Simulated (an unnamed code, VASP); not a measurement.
# BN in VASP and in the unnamed code

File INCAR:

```
SYSTEM = BN
ALGO = Normal
EDIFF = 1E-6
ENCUT = 600
GGA = PS
GGA_COMPAT = .False.
ISIF = 2
ISMEAR = -1
LASPH = .True.
LCHARG = .False.
LREAL = .False.
LWAVE = .False.
NBANDS = 11
NELM = 120
PREC = Accurate
SIGMA = 0.02
```

KPOINTS

```
k-points
0
Gamma
  11 11 11
  0 0 0
```

The input POSCAR:

```
BN
1.0
    0.0000000000      1.8075000000      1.8075000000
    1.8075000000      0.0000000000      1.8075000000
    1.8075000000      1.8075000000      0.0000000000
B N
1 1
Direct
    0.0000000000      0.0000000000      0.0000000000
    0.7500000000      0.7500000000      0.7500000000
```

Input for the unnamed code:

```yaml
crystal:
  lattice:
    - [0.0, 1.8075, 1.8075]
    - [1.8075, 0.0, 1.8075]
    - [1.8075, 1.8075, 0.0]
  atoms:
    - { symbol: B, position: [0.0, 0.0, 0.0] }
    - { symbol: "N", position: [0.75, 0.75, 0.75] }
kpoints:
  mp_grid: { grid: [11, 11, 11] }
  band_path:
    path:
      - [0.0, 0.0, 0.0]
      - [-0.5, -0.5, 0.0]
      - [-0.375, -0.375, 0.25]
      - [-0.375, 0.0, 0.375]
      - [0.0, 0.0, 0.0]
      - [0.0, 0.0, 0.5]
      - [-0.5, -0.25, 0.25]
      - [-0.5, -0.5, 0.0]
    npoints: 5
scf:
  occupations: { method: fermi_dirac, width: 0.02 }
hamiltonian:
  xc: pbesol
  pseudopotentials: { kind: all_electron, lapw: { basis_error: 0.0005 } }
output:
  forces: true
  stress: true
  eigenvalues: true
```

Alike in both runs: task single point; functional PBEsol; k mesh 11 × 11 × 11; occupations fermi-dirac, width 0.02 eV; no spin polarisation.

|  | VASP | unnamed code |
| --- | --- | --- |
| version | VASP 6.6.1 | unnamed code |
| potentials or method | VASP PAW PBE potentials, release 64 (B, N), cutoff 600 eV | all-electron LAPW, scalar-relativistic |

|  | VASP | unnamed code | unnamed code less VASP |
| --- | --- | --- | --- |
| gap on the k mesh at the Fermi level (eV) | 4.38 | 4.39 | +0.008 |
| pressure (GPa) | -2.6 | -2.9 | -0.29 |

VASP's potentials were made for PBE, not for PBEsol. The unnamed code ran all-electron here, and VASP with PAW potentials.
